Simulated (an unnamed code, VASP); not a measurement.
**Two plane-wave programs on AlIn3As4**

```xyz
8
Lattice="4.2857 0.0000 0.0000 0.0000 4.2857 0.0000 0.0000 0.0000 12.1589" Properties=species:S:1:pos:R:3 pbc="T T T"
Al    2.1428    2.1428    6.0795
In    0.0000    0.0000    9.0035
In    2.1428    2.1428    0.0000
In    0.0000    0.0000    3.1554
As    2.1428    0.0000    1.5779
As    0.0000    2.1428    4.7498
As    2.1428    0.0000    7.4091
As    0.0000    2.1428   10.5810
```

Alike in both runs: functional PBE; k mesh 10 × 10 × 4; occupations gaussian, width 0.1 eV; no spin polarisation.

The unnamed code relaxed the structure, and its values are those at the end. VASP's run is a single point on that final structure, the one shown.

```csv
,VASP,unnamed code
version,VASP 6.6.1,unnamed code
potentials or method,"VASP PAW PBE potentials, release 64 (Al, In_d, As)","scalar-relativistic, plane waves, PAW"
plane-wave cutoff (eV),520,420
valence electrons in the cell,62,102
```

The unnamed code gave:

- gap on the k mesh at the Fermi level (eV): none
- pressure (GPa): 0.0
- rms of the force components (eV/Å): 0.003

Task: What did VASP give for the same quantities?

Result: gap on the k mesh at the Fermi level (eV): none; pressure (GPa): 0.1; rms of the force components (eV/Å): 0.004.

A gap of «none» marks a metal or a gap that the smearing closes. VASP's potentials hold 62 valence electrons a cell and the unnamed code's 102, so a difference there can come from the potentials and not from the codes.

Run times:

- unnamed code: 261 s of wall time on 1 thread of an Intel Xeon at 2.7 GHz, started by `dft run input.yaml --threads 1 --pin off --max-ram 2560MiB --backend cpu --events-out ev --progress --plain --runs-dir out`.

Each time is that of a single run on a host shared with other jobs, which can slow it. The unnamed code's time covers its whole relaxation, of 4 steps. The unnamed code was a development build. These times show the scale of the cost.
